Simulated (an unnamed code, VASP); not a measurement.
One calculation of CsCl, two programs

POSCAR

```
CsCl
1.0
    0.0000000000      3.9056403010      3.9896115675
    3.9056403010      0.0000000000      3.9896115675
    3.9056403010      3.9056403010      0.0000000000
Cs Cl
1 1
Direct
    0.0000000000      0.0000000000      0.0000000000
    0.2500000000      0.2500000000      0.2500000000
```

The input INCAR.step1:

```
ALGO = Normal
EDIFF = 1E-5
ENCUT = 400
GGA = PE
GGA_COMPAT = False
ISIF = 2
ISMEAR = 0
LASPH = True
LCHARG = False
LREAL = False
LWAVE = True
NBANDS = 15
NELM = 120
PREC = Accurate
SIGMA = 0.01
```

File INCAR.step2:

```
ALGO = Normal
EDIFF = 1E-6
ENCUT = 400
GGA = PE
GGA_COMPAT = False
HFSCREEN = 0.2079
ISIF = 2
ISMEAR = 0
ISTART = 1
LASPH = True
LCHARG = False
LHFCALC = True
LREAL = False
LWAVE = False
NBANDS = 15
NELM = 120
PREC = Accurate
PRECFOCK = Normal
SIGMA = 0.01
```

The input KPOINTS:

```
k-points
0
Gamma
  4 4 4
```

Input for the unnamed code:

```yaml
crystal:
  lattice:
    - [0.0, 3.905640301, 3.9896115675]
    - [3.905640301, 0.0, 3.9896115675]
    - [3.905640301, 3.905640301, 0.0]
  atoms:
    - { symbol: Cs, position: [0.0, 0.0, 0.0] }
    - { symbol: Cl, position: [0.25, 0.25, 0.25] }
kpoints:
  mp_grid: { grid: [4, 4, 4] }
  band_path:
    path:
      - [0.0, 0.0, 0.0]
      - [-0.5, -0.5, 0.0]
      - [-0.375, -0.375, 0.25]
      - [-0.375, 0.0, 0.375]
      - [0.0, 0.0, 0.5]
      - [-0.5, -0.25, 0.25]
    npoints: 1
hamiltonian:
  xc: hse06
scf:
  occupations: { method: fixed }
  n_extra_bands: 4
output:
  forces: true
  stress: true
  eigenvalues: true
```

Change from the starting cell: uniaxial_z strain +2.1%.

Alike in both runs: task single point; functional HSE06; k mesh 4 × 4 × 4; no spin polarisation.

|  | VASP | unnamed code |
| --- | --- | --- |
| version | VASP 6.6.1 | unnamed code |
| potentials or method | VASP PAW PBE potentials, release 64 (Cs_sv, Cl) | plane waves, PAW |
| plane-wave cutoff (eV) | 400 | 420 |
| occupations | gaussian, width 0.01 eV | fixed |
| valence electrons in the cell | 16 | 16 |

```csv
,VASP,unnamed code,unnamed code less VASP
gap on the k mesh at the Fermi level (eV),5.48,5.48,+0.001
pressure (GPa),-0.2,-0.2,+0.01
```

The unnamed code's warnings: stress exchange threshold loose, stress scf threshold loose.

Neither program's run includes spin-orbit coupling.

Cost of the runs:

|  | unnamed code | VASP |
| --- | --- | --- |
| wall time | 81 s | not given |
| run on | 4 threads | 1 core |
| processor | not recorded | AMD EPYC 7R13 |
| launch command | `dft run input.yaml --threads 4 --pin off --max-ram 3686MiB --backend cpu --events-out ev --progress --plain --runs-dir out` | `mpirun -np 1 vasp_std > vasp.out` |

Each run was timed once on a host shared with other jobs, which can slow it. A run may also have computed things that aren't shown. The unnamed code was a development build.
